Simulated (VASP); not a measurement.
# HfN (zincblende type) (F-43m) in VASP: a series of runs

Runs on HfN (zincblende type). Level: PBE. Tasks: relaxation of cell and atoms.

All numbers are computed with VASP 6.6.1; they aren't measurements. Logs are shortened: lines on timing, memory, paths and dates and some standing lists are left out, and cuts for length are marked.

### Step 1. The cell of the first run

It takes space group F-43m (No. 216, cubic). Conventional cell: a = 4.833 Å, b = 4.833 Å, c = 4.833 Å, α = 90.00°, β = 90.00°, γ = 90.00°. Within 2.8 Å of Hf (site symmetry -43m) lie 4 N at 2.09 Å. N (site symmetry -43m) has 4 Hf at 2.09 Å within 2.8 Å.

### Step 2. Relaxation of cell and atoms, PBE, target pressure 0.0059 GPa, at which the enthalpy is minimised

The input, INCAR:

```
SYSTEM = HfN
ALGO = Normal ; EDIFF = 1E-6
EDIFFG = -0.005 ; ENCUT = 600
GGA = PE ; IBRION = 2
ISIF = 3 ; ISMEAR = -1
LASPH = .TRUE. ; LCHARG = .FALSE.
LREAL = .FALSE. ; LWAVE = .FALSE.
NELM = 100 ; NSW = 60
PREC = Accurate ; PSTRESS = 0.059
SIGMA = 0.05
```

The input, KPOINTS:

```
k-points
0
G
  14 14 14
  0 0 0
```

The input, POSCAR:

```
HfN
1.0
    0.0000000000      2.4163852230      2.4163852230
    2.4163852230      0.0000000000      2.4163852230
    2.4163852230      2.4163852230      0.0000000000
Hf N
1 1
Direct
    0.0000000000      0.0000000000      0.0000000000
    0.2500000000      0.2500000000      0.2500000000
```

Potentials or basis: VASP PAW PBE potentials, release 64 (Hf_pv, N).

Started as:

```sh
cat potpaw_PBE.64/Hf_pv/POTCAR potpaw_PBE.64/N/POTCAR > POTCAR
mpirun -np 1 vasp_std > vasp.out
```

OUTCAR:

```text
SYSTEM = HfN
   EDIFF = 1E-6
   EDIFFG = -0.005
   ENCUT = 600
   GGA = PE
   IBRION = 2
   ISIF = 3
   ISMEAR = -1
   LASPH = .TRUE.
   LREAL = .FALSE.
   NELM = 100
   NSW = 60
   PREC = Accurate
   PSTRESS = 0.059

 ion  position               nearest neighbor table
   1  0.000  0.000  0.000-   2 2.09   2 2.09   2 2.09   2 2.09
   2  0.250  0.250  0.250-   1 2.09   1 2.09   1 2.09   1 2.09

  LATTYP: Found a face centered cubic cell.
 ALAT       =     4.8327704460

  Lattice vectors:

 A1 = (   0.0000000000,   2.4163852230,   2.4163852230)
 A2 = (   2.4163852230,   0.0000000000,   2.4163852230)
 A3 = (   2.4163852230,   2.4163852230,   0.0000000000)

Analysis of symmetry for initial positions (statically):
=====================================================================
 Subroutine PRICEL returns:
 Original cell was already a primitive cell.

 Routine SETGRP: Setting up the symmetry group for a
 face centered cubic supercell.

 Subroutine GETGRP returns: Found 24 space group operations
 (whereof 24 operations were pure point group operations)
 out of a pool of 48 trial point group operations.

The static configuration has the point symmetry T_d .

Analysis of symmetry for dynamics (positions and initial velocities):
=====================================================================
 Subroutine PRICEL returns:
 Original cell was already a primitive cell.

 Routine SETGRP: Setting up the symmetry group for a
 face centered cubic supercell.

 Subroutine GETGRP returns: Found 24 space group operations
 (whereof 24 operations were pure point group operations)
 out of a pool of 48 trial point group operations.

The dynamic configuration has the point symmetry T_d .

 Subroutine INISYM returns: Found 24 space group operations
 (whereof 24 operations are pure point group operations),
 and found     1 'primitive' translations

----------------------------------------------------------------------------------------

                                     Primitive cell

  volume of cell :      28.2181

  direct lattice vectors                    reciprocal lattice vectors
     0.000000000  2.416385223  2.416385223    -0.206920650  0.206920650  0.206920650
     2.416385223  0.000000000  2.416385223     0.206920650 -0.206920650  0.206920650
     2.416385223  2.416385223  0.000000000     0.206920650  0.206920650 -0.206920650

  length of vectors
     3.417284754  3.417284754  3.417284754     0.358397078  0.358397078  0.358397078

  position of ions in fractional coordinates (direct lattice)
[... 91 lines left out ...]
   NUPDOWN=      -1.0000    fix difference up-down
   EMIN   =  10.00;   EMAX   =-10.00  energy-range for DOS
   EFERMI =   0.00;   METHOD = LEGACY
   ISMEAR =    -1;   SIGMA  =   0.05  broadening in eV -4-tet -1-fermi 0-gaus
   EFERMI_NEDOS =   21; number of points for ismear=-14 and -15
   IALGO  =     38    algorithm
   IMIX   =      4    mixing-type and parameters
     AMIX     =   0.40;   BMIX     =  1.00
     AMIX_MAG =   1.60;   BMIX_MAG =  1.00
  volume/ion in A,a.u.               =      14.11        95.21
  Fermi-wavevector in a.u.,A,eV,Ry     =   1.326159  2.506078 23.928551  1.758699
  Thomas-Fermi vector in A             =   2.455567
   LORBIT       =      0    0 simple, 1 ext, 2 COOP (PROOUT), +10 PAW based schemes
   GGA     = PE    functional components
   LHFCALC =     F    Hartree Fock is set to
   AEXX    =    0.0000 exact exchange contribution
   IVDW    =     0    specifies the selected vdW correction
   LEPSILON=     F    determine dielectric tensor
   LRPA    =     F    only Hartree local field effects (RPA)
 conjugate gradient relaxation of ions
 non-spin polarized calculation
  energy-cutoff  :      600.00
  volume of cell :       28.22
 maximum number of plane-waves:       960
   NGX = 13   NGY = 13   NGZ = 13

--------------------------------------- Ionic step        1  -------------------------------------------

 number of electron      15.0000002 magnetization

 Free energy of the ion-electron system (eV)
  ---------------------------------------------------
  ext. energy  EPLUGINS =         0.00000000
  ---------------------------------------------------
  free energy    TOTEN  =       -21.18527826 eV

  energy without entropy =      -21.18055261  energy(sigma->0) =      -21.18291543

------------------------ aborting loop because EDIFF is reached ----------------------------------------

  FORCE on cell =-STRESS in cart. coord.  units (eV):
  Direction    XX          YY          ZZ          XY          YZ          ZX
  --------------------------------------------------------------------------------------
  -------------------------------------------------------------------------------------
  Total        1.7115866      1.7115866      1.7115866      0.0000000      0.0000000      0.0000000
  in kB       97.1809058     97.1809058     97.1809058      0.0000000      0.0000000      0.0000000
  external PRESSURE =      97.1219058 kB  Pullay stress =       0.0590000 kB
[... 101 lines left out ...]
--------------------------------------- Ionic step        4  -------------------------------------------

 number of electron      15.0000001 magnetization

 Free energy of the ion-electron system (eV)
  ---------------------------------------------------
  ext. energy  EPLUGINS =         0.00000000
  ---------------------------------------------------
  free energy    TOTEN  =       -21.22324670 eV

  energy without entropy =      -21.21821039  energy(sigma->0) =      -21.22072854

 E-fermi :   5.8243     XC(G=0): -11.2312

 val. band max:        5.7687010326   @ k =  -0.0714   0.0714   0.0000
 cond. band min:       5.8331034501   @ k =  -0.2857   0.2857   0.0714
 fundamental gap:      0.0644024175
 Fermi energy:         5.8242582219

 k-point     1 :       0.0000    0.0000    0.0000
  band No.  band energies     occupation
      1     -25.3261      2.00000
      2     -25.3261      2.00000
      3     -25.3261      2.00000
      4     -10.3922      2.00000
      5       0.3218      2.00000
      6       0.3218      2.00000
      7       0.3218      2.00000
      8       5.0628      2.00000
      9       8.0399      0.00000
     10       8.0399      0.00000
     11      12.3821      0.00000
[... 309 lines left out ...]
 k-point    24 :       0.2857    0.1429    0.0000
  band No.  band energies     occupation
      1     -25.5701      2.00000
      2     -25.3870      2.00000
      3     -25.3844      2.00000
      4      -9.6929      2.00000
      5      -0.5458      2.00000
      6       0.8300      2.00000
      7       0.9014      2.00000
      8       6.3308      0.00008
      9       7.8355      0.00000
     10       8.4820      0.00000
     11      11.5391      0.00000

 [... further k-points ...]
[... 5 lines left out ...]
  --------------------------------------------------------------------------------------
  -------------------------------------------------------------------------------------
  Total        0.0018540      0.0018540      0.0018540      0.0000000      0.0000000      0.0000000
  in kB        0.1006174      0.1006174      0.1006174      0.0000000      0.0000000      0.0000000
  external PRESSURE =       0.0416174 kB  Pullay stress =       0.0590000 kB
[... 21 lines left out ...]
  energy  without entropy=      -21.2182103878  energy(sigma->0) =      -21.22072854

  enthalpy is  TOTEN    =       -21.2221595263 eV   P V=        0.0010871705

 reached required accuracy - stopping structural energy minimisation
```

OSZICAR:

```text
N       E                     dE             d eps       ncg     rms          rms(c)
DAV:   1     0.471982223319E+02    0.47198E+02   -0.89019E+03  2288   0.140E+03
DAV:   2    -0.216781107635E+02   -0.68876E+02   -0.65481E+02  3041   0.277E+02
DAV:   3    -0.247451589671E+02   -0.30670E+01   -0.30328E+01  2813   0.518E+01
[... 31 lines left out ...]
       N       E                     dE             d eps       ncg     rms          rms(c)
DAV:   1    -0.212232943235E+02   -0.62482E-04   -0.12239E-03  2417   0.353E-01    0.104E-01
DAV:   2    -0.212232561684E+02    0.38155E-04   -0.80787E-05  2474   0.810E-02    0.490E-02
DAV:   3    -0.212232469389E+02    0.92294E-05   -0.19270E-05  2570   0.420E-02    0.324E-02
DAV:   4    -0.212232466968E+02    0.24210E-06   -0.21862E-06  2593   0.145E-02
   4 F= -.21222160E+02 E0= -.21219641E+02  d E =-.379204E-01
```

It took 44 s on 1 thread of Intel Xeon 6975P-C (Granite Rapids), shared host; peak memory 0.2 GiB.

Results:

- Free energy: -21.2232 eV
- Relaxed volume: 14.76 Å³/atom
- Relaxed cell: a = 3.469 Å, b = 3.469 Å, c = 3.469 Å, α = 60.00°, β = 60.00°, γ = 60.00°
- Space group after relaxing (to 0.1 Å): F-43m (No. 216)
- Energy change on relaxing (the run minimises the enthalpy): -19.0 meV/atom
- Ionic steps: 4
- Pressure after relaxing: 0.0 GPa
- Band gap on the k mesh: zero (an odd number of electrons rules out a gap without spin polarisation)

The path:
```csv
step,energy change (eV),largest force (eV/Å),pressure (GPa),volume (Å³)
1,0.0000,0.0000,9.72,28.22
2,0.0607,0.0000,-12.67,31.86
3,-0.0380,0.0000,-0.17,29.55
4,-0.0380,0.0000,0.01,29.52
```

Final structure:
```xyz
2
Lattice="0.0000 2.4531 2.4531 2.4531 0.0000 2.4531 2.4531 2.4531 0.0000" Properties=species:S:1:pos:R:3 pbc="T T T"
Hf    0.0000    0.0000    0.0000
N     1.2265    1.2265    1.2265
```

Levels at points of the mesh, in eV from the Fermi level:
```tsv
k point	band 5	band 6	band 7	band 8	band 9	band 10
(0.00, 0.00, 0.00)	-5.50	-5.50	-5.50	-0.76	2.22	2.22
(0.50, 0.00, 0.00)	-5.76	-4.91	-4.91	1.49	2.71	2.71
(0.50, 0.50, 0.00)	-6.94	-3.65	-3.65	-1.18	2.16	4.02
```

Caveat: the cell is relaxed towards a set pressure, so the run minimises the enthalpy, not the energy; spin-orbit coupling is left out, which moves the levels of the heavy elements; an odd number of electrons without spin polarisation forces a metal; a magnetic or distorted state may lie lower.

### Step 3. Relaxation of cell and atoms, PBE, target pressure 0.0059 GPa, at which the enthalpy is minimised

This run uses another cell than the first one, of 14.85 Å³/atom.

The input, INCAR:

```
ALGO = Normal
EDIFF = 1E-6
EDIFFG = -0.005
ENCUT = 600
GGA = PE
IBRION = 2
ISIF = 3
ISMEAR = -1
LASPH = T
LCHARG = F
LREAL = F
LWAVE = F
NELM = 100
NSW = 32
PREC = Accurate
PSTRESS = 0.059
SIGMA = 0.05
```

The input, KPOINTS:

```
k-points
0
Gamma
  14 14 14
```

The input, POSCAR:

```
HfN
1.0
    0.0000000000      2.4577608819      2.4577608819
    2.4577608819      0.0000000000      2.4577608819
    2.4577608819      2.4577608819      0.0000000000
Hf N
1 1
Direct
    0.0000000000      0.0000000000      0.0000000000
    0.2500000000      0.2500000000      0.2500000000
```

Potentials or basis: VASP PAW PBE potentials, release 64 (Hf_pv, N).

Started as:

```sh
cat potpaw_PBE.64/Hf_pv/POTCAR potpaw_PBE.64/N/POTCAR > POTCAR
mpirun -np 1 vasp_std > vasp.out
```

OUTCAR:

```text
EDIFF = 1E-6
   EDIFFG = -0.005
   ENCUT = 600
   GGA = PE
   IBRION = 2
   ISIF = 3
   ISMEAR = -1
   LASPH = T
   LREAL = F
   NELM = 100
   NSW = 32
   PREC = Accurate
   PSTRESS = 0.059

 ion  position               nearest neighbor table
   1  0.000  0.000  0.000-   2 2.13   2 2.13   2 2.13   2 2.13
   2  0.250  0.250  0.250-   1 2.13   1 2.13   1 2.13   1 2.13

  LATTYP: Found a face centered cubic cell.
 ALAT       =     4.9155217638

  Lattice vectors:

 A1 = (   0.0000000000,   2.4577608819,   2.4577608819)
 A2 = (   2.4577608819,   0.0000000000,   2.4577608819)
 A3 = (   2.4577608819,   2.4577608819,   0.0000000000)

Analysis of symmetry for initial positions (statically):
=====================================================================
 Subroutine PRICEL returns:
 Original cell was already a primitive cell.

 Routine SETGRP: Setting up the symmetry group for a
 face centered cubic supercell.

 Subroutine GETGRP returns: Found 24 space group operations
 (whereof 24 operations were pure point group operations)
[... 170 lines left out ...]
  --------------------------------------------------------------------------------------
  -------------------------------------------------------------------------------------
  Total       -0.2087923     -0.2087923     -0.2087923      0.0000000     -0.0000000      0.0000000
  in kB      -11.2661657    -11.2661657    -11.2661657      0.0000000     -0.0000000      0.0000000
  external PRESSURE =     -11.3251657 kB  Pullay stress =       0.0590000 kB
[... 63 lines left out ...]
--------------------------------------- Ionic step        3  -------------------------------------------

 number of electron      15.0000001 magnetization

 Free energy of the ion-electron system (eV)
  ---------------------------------------------------
  ext. energy  EPLUGINS =         0.00000000
  ---------------------------------------------------
  free energy    TOTEN  =       -21.22461779 eV

  energy without entropy =      -21.21958235  energy(sigma->0) =      -21.22210007

 E-fermi :   5.8255     XC(G=0): -11.2319

 val. band max:        5.7702989210   @ k =  -0.0714   0.0714   0.0000
 cond. band min:       5.8343306333   @ k =  -0.2857   0.2857   0.0714
 fundamental gap:      0.0640317124
 Fermi energy:         5.8255085324

 k-point     1 :       0.0000    0.0000    0.0000
  band No.  band energies     occupation
      1     -25.3242      2.00000
      2     -25.3242      2.00000
      3     -25.3242      2.00000
      4     -10.3919      2.00000
      5       0.3221      2.00000
      6       0.3221      2.00000
      7       0.3221      2.00000
      8       5.0643      2.00000
      9       8.0416      0.00000
     10       8.0416      0.00000
     11      12.3844      0.00000
[... 309 lines left out ...]
 k-point    24 :       0.2857    0.1429    0.0000
  band No.  band energies     occupation
      1     -25.5683      2.00000
      2     -25.3851      2.00000
      3     -25.3825      2.00000
      4      -9.6925      2.00000
      5      -0.5455      2.00000
      6       0.8304      2.00000
      7       0.9019      2.00000
      8       6.3320      0.00008
      9       7.8372      0.00000
     10       8.4837      0.00000
     11      11.5416      0.00000

 [... further k-points ...]
[... 5 lines left out ...]
  --------------------------------------------------------------------------------------
  -------------------------------------------------------------------------------------
  Total        0.0026123      0.0026123      0.0026123     -0.0000000     -0.0000000      0.0000000
  in kB        0.1417870      0.1417870      0.1417870     -0.0000000     -0.0000000      0.0000000
  external PRESSURE =       0.0827870 kB  Pullay stress =       0.0590000 kB
[... 21 lines left out ...]
  energy  without entropy=      -21.2195823466  energy(sigma->0) =      -21.22210007

  enthalpy is  TOTEN    =       -21.2235307838 eV   P V=        0.0010870074

 reached required accuracy - stopping structural energy minimisation
```

OSZICAR:

```text
N       E                     dE             d eps       ncg     rms          rms(c)
DAV:   1     0.459660828672E+02    0.45966E+02   -0.87980E+03  2288   0.139E+03
DAV:   2    -0.217295728697E+02   -0.67696E+02   -0.63899E+02  3052   0.270E+02
DAV:   3    -0.248108467046E+02   -0.30813E+01   -0.30525E+01  2868   0.509E+01
[... 22 lines left out ...]
DAV:   2    -0.212256731067E+02    0.39652E-02   -0.82241E-03  2393   0.828E-01    0.495E-01
DAV:   3    -0.212246837078E+02    0.98940E-03   -0.20080E-03  2459   0.429E-01    0.325E-01
DAV:   4    -0.212246263761E+02    0.57332E-04   -0.22200E-04  2843   0.147E-01    0.184E-01
DAV:   5    -0.212246184714E+02    0.79047E-05   -0.21309E-05  2759   0.379E-02    0.196E-02
DAV:   6    -0.212246177912E+02    0.68018E-06   -0.14734E-06  1883   0.121E-02
   3 F= -.21223531E+02 E0= -.21221013E+02  d E =-.625990E-03
```

CONTCAR:

```text
HfN
   1.00000000000000
     0.0000000000000000    2.4529405830474862    2.4529405830474862
     2.4529405830474862   -0.0000000000000000    2.4529405830474862
     2.4529405830474862    2.4529405830474862    0.0000000000000000
  Hf              N
     1     1
Direct
     0.0000000000000000    0.0000000000000000    0.0000000000000000
     0.2500000000000000    0.2500000000000000    0.2500000000000000

  0.00000000E+00  0.00000000E+00  0.00000000E+00
  0.00000000E+00  0.00000000E+00  0.00000000E+00
```

Wall time 34 s (1 thread of Intel Xeon 6975P-C (Granite Rapids), shared host); peak memory 0.2 GiB.

What came out:

```
Free energy                                                : -21.2246 eV
Relaxed volume                                             : 14.76 Å³/atom
Relaxed cell                                               : a = 3.469 Å, b = 3.469 Å, c = 3.469 Å, α = 60.00°, β = 60.00°, γ = 60.00°
Space group after relaxing (to 0.1 Å)                      : F-43m (No. 216)
Energy change on relaxing (the run minimises the enthalpy) : -0.3 meV/atom
Ionic steps                                                : 3
Pressure after relaxing                                    : 0.0 GPa
Band gap on the k mesh                                     : zero (an odd number of electrons rules out a gap without spin polarisation)
```

The path:
```csv
step,energy change (eV),largest force (eV/Å),pressure (GPa),volume (Å³)
1,0.0000,0.0000,-1.13,29.69
2,0.0010,0.0000,1.86,29.24
3,-0.0006,0.0000,0.01,29.52
```

Final structure:
```xyz
2
Lattice="0.0000 2.4529 2.4529 2.4529 0.0000 2.4529 2.4529 2.4529 0.0000" Properties=species:S:1:pos:R:3 pbc="T T T"
Hf    0.0000    0.0000    0.0000
N     1.2265    1.2265    1.2265
```

Levels at points of the mesh, in eV from the Fermi level:
```csv
k point,band 3,band 4,band 5,band 6,band 7,band 8,band 9,band 10,band 11
"(0.00, 0.00, 0.00)",-31.15,-16.22,-5.50,-5.50,-5.50,-0.76,2.22,2.22,6.56
"(0.50, 0.00, 0.00)",-31.21,-15.14,-5.76,-4.91,-4.91,1.49,2.71,2.71,4.23
"(0.50, 0.50, 0.00)",-31.31,-14.77,-6.94,-3.65,-3.65,-1.18,2.16,4.02,4.64
```

Caveat: the cell is relaxed towards a set pressure, so the run minimises the enthalpy, not the energy; spin-orbit coupling is left out, which moves the levels of the heavy elements; an odd number of electrons without spin polarisation forces a metal; a magnetic or distorted state may lie lower.

The gap in the log of VASP goes by the Fermi energy; the results here count the filled bands.